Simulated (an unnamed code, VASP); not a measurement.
**Si2W: VASP beside the unnamed code**

Contents of INCAR:

```
PREC     = Accurate       # precision mode
ENCUT    = 520            # plane-wave cutoff, eV
EDIFF    = 1E-7           # SCF threshold, eV
ISMEAR   = -1             # smearing method
SIGMA    = 0.05           # smearing width, eV
LREAL    = F              # projectors in reciprocal space
LASPH    = T              # aspherical terms in the spheres
NELM     = 80             # most SCF steps
ALGO     = Normal         # electronic algorithm
ISIF     = 2              # what is computed and relaxed
LWAVE    = F              # write WAVECAR
LCHARG   = T              # write CHGCAR
LELF     = T              # ELF
LVHAR    = T            
NBANDS   = 18             # bands
```

Contents of KPOINTS:

```
regular mesh
0
Gamma
  16 16 16
```

File POSCAR:

```
Si2W
1.0
   -1.6053345466      1.6053345466      3.9109144543
    1.6053345466     -1.6053345466      3.9109144543
    1.6053345466      1.6053345466     -3.9109144543
Si W
2 1
Direct
    0.3350310621      0.3350310621      0.0000000000
    0.6649689379      0.6649689379      0.0000000000
    0.0000000000      0.0000000000      0.0000000000
```

Input for the unnamed code:

```yaml
crystal:
  lattice:
    - [-1.6053345466, 1.6053345466, 3.9109144543]
    - [1.6053345466, -1.6053345466, 3.9109144543]
    - [1.6053345466, 1.6053345466, -3.9109144543]
  atoms:
    - { symbol: Si, position: [0.3350310621, 0.3350310621, 0.0] }
    - { symbol: Si, position: [0.6649689379, 0.6649689379, 0.0] }
    - { symbol: W, position: [0.0, 0.0, 0.0] }
kpoints:
  mp_grid: { grid: [16, 16, 16] }
  band_path:
    path:
      - [0.0, 0.0, 0.0]
      - [0.0, 0.0, 0.5]
      - [0.25, 0.25, 0.25]
      - [0.0, 0.5, 0.0]
      - [0.0, 0.0, 0.0]
      - [0.5, 0.5, -0.5]
      - [0.292122533, 0.707877467, -0.292122533]
      - [-0.292122533, 0.292122533, 0.292122533]
      - [0.0, 0.0, 0.0]
    npoints: 6
scf:
  occupations: { method: fermi_dirac, width: 0.05 }
hamiltonian:
  xc: lda
  pseudopotentials: { kind: paw }
output:
  forces: true
  stress: true
  eigenvalues: true
  populations: true
  write_density: true
  write_potential: true
  elf: true
  volumetric_format: npy
```

Change from the starting cell: volume scaled by 1, PAW files.

Alike in both runs: task single point; functional LDA; k mesh 16 × 16 × 16; occupations fermi-dirac, width 0.05 eV; no spin polarisation.

|  | VASP | unnamed code |
| --- | --- | --- |
| version | VASP 6.6.1 | unnamed code |
| potentials or method | VASP PAW LDA potentials, release 64 (Si, W_sv) | PAW with the unnamed code's default frozen-core files, scalar-relativistic |
| plane-wave cutoff (eV) | 520 | 420 |
| valence electrons in the cell | 22 | 22 |

VASP gave:

| Item | Value |
| --- | --- |
| pressure (GPa) | -4.3 |
| rms of the force components (eV/Å) | 0.006 |

Task: Which values does the unnamed code return?

Result: Pressure (GPa): -5.1; rms of the force components (eV/Å): 0.000.

LDA's correlation is that of Perdew and Zunger in VASP and of Perdew and Wang (1992) in the unnamed code. Atom by atom the forces differ by 0.006 eV/Å (rms over components).

Neither program's run includes spin-orbit coupling.

Cost of the runs:

|  | VASP | unnamed code |
| --- | --- | --- |
| wall time | not given | 14 s |
| run on | 1 core | 1 thread |
| processor | Intel Xeon 6975P-C (Granite Rapids) | Arm Neoverse V2 |
| launch command | `mpirun -np 1 vasp_std > vasp.out` | `dft run input.yaml --threads 1 --pin off --max-ram 3072MiB --backend cpu --events-out ev --progress --plain --runs-dir out` |

Each time is that of a single run on a host shared with other jobs, which can slow it. A run may also have computed things that aren't shown. The unnamed code was a development build. These times show the scale of the cost.
